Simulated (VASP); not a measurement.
# Sn (I4_1/amd) in VASP: notebook, part 2 of 2

VASP 6.6.1. Earlier steps stand in the parts before.

## (3) Relaxation of cell and atoms, PBE, target pressure 30 GPa, at which the enthalpy is minimised

Contents of INCAR:

```
SYSTEM = Sn
PREC = Accurate ; ENCUT = 600
EDIFF = 1E-6 ; ISMEAR = -1
SIGMA = 0.1 ; LREAL = .False.
LASPH = .True. ; NELM = 80
ALGO = Normal ; ISIF = 3
LWAVE = .False. ; LCHARG = .False.
GGA = PE ; IBRION = 2
NSW = 80 ; EDIFFG = -0.01
PSTRESS = 300.0
```

Contents of KPOINTS:

```
regular mesh
0
Gamma
  10 10 10
  0 0 0
```

Contents of POSCAR:

```
Sn
1.0
   -2.9196400000      2.9196400000      1.5938000000
    2.9196400000     -2.9196400000      1.5938000000
    2.9196400000      2.9196400000     -1.5938000000
Sn
2
Direct
    0.0000000000      0.0000000000      0.0000000000
    0.7500000000      0.2500000000      0.5000000000
```

Potentials or basis: VASP PAW PBE potentials, release 64 (Sn_d).

Launch:

```sh
$ cat potpaw_PBE.64/Sn_d/POTCAR > POTCAR
$ mpirun -np 1 vasp_std > vasp.out
```

OUTCAR:

```text
SYSTEM = Sn
   PREC = Accurate
   ENCUT = 600
   EDIFF = 1E-6
   ISMEAR = -1
   LREAL = .False.
   LASPH = .True.
   NELM = 80
   ISIF = 3
   GGA = PE
   IBRION = 2
   NSW = 80
   EDIFFG = -0.01
   PSTRESS = 300.0

 ion  position               nearest neighbor table
   1  0.000  0.000  0.000-   2 3.03   2 3.03   2 3.03   2 3.03
   2  0.750  0.250  0.500-   1 3.03   1 3.03   1 3.03   1 3.03

  LATTYP: Found a body centered tetragonal cell.
 ALAT       =     5.8392800000
 C/A-ratio  =     0.5458892192

  Lattice vectors:

 A1 = (  -2.9196400000,   2.9196400000,   1.5938000000)
 A2 = (   2.9196400000,  -2.9196400000,   1.5938000000)
 A3 = (   2.9196400000,   2.9196400000,  -1.5938000000)

Analysis of symmetry for initial positions (statically):
=====================================================================
 Subroutine PRICEL returns:
 Original cell was already a primitive cell.
[... 794 lines left out ...]

  enthalpy is  TOTEN    =         1.3109523590 eV   P V=        8.1868559841

[... ionic steps 4 to 7 ...]

--------------------------------------- Ionic step        8  -------------------------------------------

 number of electron      27.9999998 magnetization

------------------------ aborting loop because EDIFF is reached ----------------------------------------
[... 71 lines left out ...]
--------------------------------------- Ionic step       10  -------------------------------------------

 number of electron      27.9999997 magnetization

 Free energy of the ion-electron system (eV)
  ---------------------------------------------------
  ext. energy  EPLUGINS =         0.00000000
  ---------------------------------------------------
  free energy    TOTEN  =        -6.59199716 eV

  energy without entropy =       -6.56863229  energy(sigma->0) =       -6.58031473

 E-fermi :  11.6308     XC(G=0): -11.5709

 val. band max:       11.5808688226   @ k =   0.2000   0.1000   0.0000
 cond. band min:      11.6835838242   @ k =  -0.1000   0.5000   0.1000
 fundamental gap:      0.1027150017
 Fermi energy:        11.6308162904

 k-point     1 :       0.0000    0.0000    0.0000
  band No.  band energies     occupation
      1     -10.6479      2.00000
      2     -10.4843      2.00000
      3     -10.4312      2.00000
      4     -10.4005      2.00000
      5     -10.0376      2.00000
      6     -10.0376      2.00000
[... 528 lines left out ...]
  energy  without entropy=       -6.5686322906  energy(sigma->0) =       -6.58031473

  enthalpy is  TOTEN    =         1.2742289914 eV   P V=        7.8662261513

 reached required accuracy - stopping structural energy minimisation
```

CONTCAR:

```text
Sn
   1.00000000000000
    -2.6918266198319829    2.6918266198319829    1.4494445218995045
     2.6918266198319829   -2.6918266198319829    1.4494445218995045
     2.6918266198319829    2.6918266198319829   -1.4494445218995045
  Sn
     2
Direct
     0.0000000000000000    0.0000000000000000    0.0000000000000000
     0.7500000000000000    0.2500000000000000    0.5000000000000000

  0.00000000E+00  0.00000000E+00  0.00000000E+00
  0.00000000E+00  0.00000000E+00  0.00000000E+00
```

Wall time 17 min (1 thread of Intel Xeon 8259CL, shared host); peak memory 0.28 GiB.

What came out:

| Item | Value |
| --- | --- |
| Free energy | -6.5920 eV |
| Relaxed volume | 21.01 Å³/atom |
| Relaxed cell | a = 4.073 Å, b = 4.073 Å, c = 4.073 Å, α = 97.27°, β = 97.27°, γ = 138.31° |
| Space group after relaxing (to 0.1 Å) | I4_1/amd (No. 141) |
| Energy change on relaxing (the run minimises the enthalpy) | +507.7 meV/atom |
| Ionic steps | 10 |
| Pressure after relaxing | 30.0 GPa |
| Band gap on the k mesh | zero (bands 14 and 15 overlap by 5.05 eV) |

The path:
```csv
step,energy change (eV),largest force (eV/Å),pressure (GPa),volume (Å³)
1,0.0000,0.0000,2.40,54.34
2,12.4674,0.0000,275.55,25.21
3,0.7315,0.0000,23.65,43.72
4,0.8795,0.0000,27.00,42.78
5,1.0190,0.0000,30.05,42.00
6,0.9772,0.0000,29.17,42.23
7,0.9788,0.0000,29.19,42.21
8,0.9793,0.0000,29.23,42.21
9,1.0840,0.0000,31.61,41.65
10,1.0154,0.0000,30.04,42.01
```

Final structure:
```
CELL_PARAMETERS angstrom
-2.69183 2.69183 1.44944
2.69183 -2.69183 1.44944
2.69183 2.69183 -1.44944
ATOMIC_POSITIONS crystal
Sn 0.00000 0.00000 0.00000
Sn 0.75000 0.25000 0.50000
```

Caveat: the cell is relaxed towards a set pressure, so the run minimises the enthalpy, not the energy; the volume moved by over 15 % at a fixed basis, so the end points are rough; spin-orbit coupling is left out, which moves the levels of the heavy elements.

## (4) Relaxation of cell and atoms, PBE, target pressure 40 GPa, at which the enthalpy is minimised

Contents of INCAR:

```
SYSTEM = Sn
PREC = Accurate
ENCUT = 600
EDIFF = 1E-7
ISMEAR = -1
SIGMA = 0.1
LREAL = .False.
LASPH = .True.
NELM = 80
ALGO = Normal
ISIF = 3
LWAVE = .False.
LCHARG = .False.
GGA = PE
IBRION = 2
NSW = 80
EDIFFG = -0.01
PSTRESS = 400.0
```

Contents of KPOINTS:

```
Automatic mesh
0
Gamma
  10 10 10
  0 0 0
```

POSCAR is that of step 3.

Launch:

```sh
$ cat potpaw_PBE.64/Sn_d/POTCAR > POTCAR
$ mpirun -np 1 vasp_std > vasp.out
```

Run time: 25 min. Hardware: 1 thread of Intel Xeon 8259CL, shared host; peak memory 0.29 GiB.

Results (log left out):

```yaml
Free_energy: -6.1300 eV
Relaxed_volume: 19.94 Å³/atom
Relaxed_cell: a = 4.003 Å, b = 4.003 Å, c = 4.003 Å, α = 97.28°, β = 97.28°, γ = 138.31°
Space_group_after_relaxing_to_0.1_Å: I4_1/amd (No. 141)
Energy_change_on_relaxing_the_run_minimises_the_enthalpy: +738.7 meV/atom
Ionic_steps: 11
Pressure_after_relaxing: 39.9 GPa
Band_gap_on_the_k_mesh: zero (bands 14 and 15 overlap by 5.33 eV)
```

The path:
```
step  energy change (eV)  largest force (eV/Å)  pressure (GPa)  volume (Å³)
   1              0.0000                0.0000            2.40        54.34
   2             34.9388                0.0000          857.33        18.04
   3              0.2330                0.0000           11.18        48.46
   4              0.5578                0.0000           19.57        45.02
   5              1.6615                0.0000           43.74        39.18
   6              1.4622                0.0000           39.56        39.95
   7              1.5270                0.0000           40.92        39.69
   8              1.3853                0.0000           37.99        40.26
   9              1.4598                0.0000           39.55        39.96
  10              1.4809                0.0000           40.02        39.87
  11              1.4774                0.0000           39.94        39.88
```

Final structure:
```
CELL_PARAMETERS angstrom
-2.64551 2.64551 1.42462
2.64551 -2.64551 1.42462
2.64551 2.64551 -1.42462
ATOMIC_POSITIONS crystal
Sn 0.00000 0.00000 0.00000
Sn 0.75000 0.25000 0.50000
```

Levels at points of the mesh, in eV from the Fermi level:
| k point | band 12 | band 13 | band 14 | band 15 | band 16 | band 17 |
| --- | --- | --- | --- | --- | --- | --- |
| (0.00, 0.00, 0.00) | -3.06 | -3.06 | -2.78 | 2.35 | 7.61 | 7.61 |
| (0.50, 0.00, 0.00) | -6.89 | -2.60 | -1.88 | -1.79 | 1.86 | 3.55 |
| (0.50, 0.50, 0.00) | -10.98 | 0.43 | 0.43 | 2.03 | 2.03 | 7.46 |
| (0.50, 0.50, 0.50) | -8.59 | -6.93 | -6.93 | 6.37 | 6.37 | 12.30 |

Caveat: the cell is relaxed towards a set pressure, so the run minimises the enthalpy, not the energy; the volume moved by over 15 % at a fixed basis, so the end points are rough; spin-orbit coupling is left out, which moves the levels of the heavy elements.

## (5) The runs side by side

```csv
cell,gap on the mesh (eV),pressure (GPa)
relaxed to 20 GPa,none,20.1
relaxed to 30 GPa,none,30.0
relaxed to 40 GPa,none,39.9
```

Alike in all rows: task relaxation of cell and atoms; level PBE; potentials or basis VASP PAW PBE potentials, release 64 (Sn_d); no spin polarisation; k mesh 10 × 10 × 10; cutoff (eV) 600; smearing fermi-dirac 0.1 eV.

Caveats: the cell is relaxed towards a set pressure, so the run minimises the enthalpy, not the energy; the volume moved by over 15 % at a fixed basis, so the end points are rough; spin-orbit coupling is left out, which moves the levels of the heavy elements.

Total energies depend on the potentials used, so only differences within one code and one set of settings carry meaning.

The gap in the log of VASP goes by the Fermi energy; the results here count the filled bands.